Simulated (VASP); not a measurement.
# TaTeS: single point with PBE

The system is TaTeS, a sheet with vacuum.

```
Ta Te S
1.0
     3.53995    0.00000    0.00000
    -1.76998    3.06569    0.00000
     0.00000    0.00000   30.66412
Ta Te S
1 1 1
Direct
  0.00000 0.00000 0.28557
  0.66667 0.33333 0.34875
  0.33333 0.66667 0.23973
```

* Program: VASP 6.6.1
* Task: single point
* Functional: PBE
* Potentials or basis: VASP PAW PBE potentials, release 64 (Ta_pv, Te, S)
* Cutoff: 400 eV
* k mesh: 6 × 6 × 1
* Occupations: gaussian, width 0.1 eV
* Spin: no spin polarisation
* Dipole correction: yes
* Further INCAR settings: ALGO = Normal; EDIFF = 1e-06; NBANDS = 18; NELMDL = -8

```
Largest force          : 0.040 eV/Å
Band gap on the k mesh : zero (an odd number of electrons rules out a gap without spin polarisation)
```

Forces on the atoms (eV/Å):
```
Ta   0.000  0.000 -0.040
Te   0.000  0.000  0.014
S    0.000  0.000  0.025
```

Levels at points of the mesh, in eV from the Fermi level:
```tsv
k point	band 9	band 10	band 11	band 12	band 13	band 14
(0.00, 0.00, 0.00)	-2.90	0.03	0.03	0.39	0.43	0.43
(0.50, 0.00, 0.00)	-3.70	-2.81	-1.28	-0.93	1.98	2.22
```

It took 57 s on 1 thread of Intel Xeon 8481C (shared host), peak memory 0.33 GiB.

Caveat: spin-orbit coupling is left out, which moves the levels of the heavy elements; an odd number of electrons without spin polarisation forces a metal; a magnetic or distorted state may lie lower.
